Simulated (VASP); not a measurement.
KTaO3: single point with PBE+D3(BJ)

KTaO3:

```
K Ta O
1.0
     4.00155    0.00000    0.00000
     0.00000    4.00155    0.00000
     0.00000    0.00000    4.00155
K Ta O
1 1 3
Direct
  0.50000 0.50000 0.50000
  0.00000 0.00000 0.00000
  0.50000 0.00000 0.00000
  0.00000 0.50000 0.00000
  0.00000 0.00000 0.50000
```

```
Program                : VASP 6.6.1
Task                   : single point
Functional             : PBE
Dispersion             : D3(BJ)
Potentials or basis    : VASP PAW PBE potentials, release 64 (K_sv, Ta_pv, O)
Cutoff                 : 600 eV
k mesh                 : 5 × 5 × 5
Occupations            : gaussian, width 0.01 eV
Spin                   : no spin polarisation
Dipole correction      : no
Further INCAR settings : ALGO = Normal; EDIFF = 1e-06; NBANDS = 27
```

| Item | Value |
| --- | --- |
| Pressure | 0.8 GPa |
| Band gap on the k mesh | 2.26 eV (least direct gap 2.78 eV) |
| Dispersion energy per atom | -0.234 eV |

Levels at points of the mesh, in eV from the valence-band top:
| k point | band 16 | band 17 | band 18 | band 19 | band 20 | band 21 | band 22 | band 23 |
| --- | --- | --- | --- | --- | --- | --- | --- | --- |
| (0.00, 0.00, 0.00) | -0.93 | -0.52 | -0.52 | -0.52 | 2.26 | 2.26 | 2.26 | 6.66 |

It took 23 s on 1 thread of Intel Xeon 8481C (shared host), peak memory 0.19 GiB.

Caveat: three body term missing; spin-orbit coupling is left out, which moves the levels of the heavy elements; an odd mesh through Γ misses points on the zone boundary, where band edges can lie.
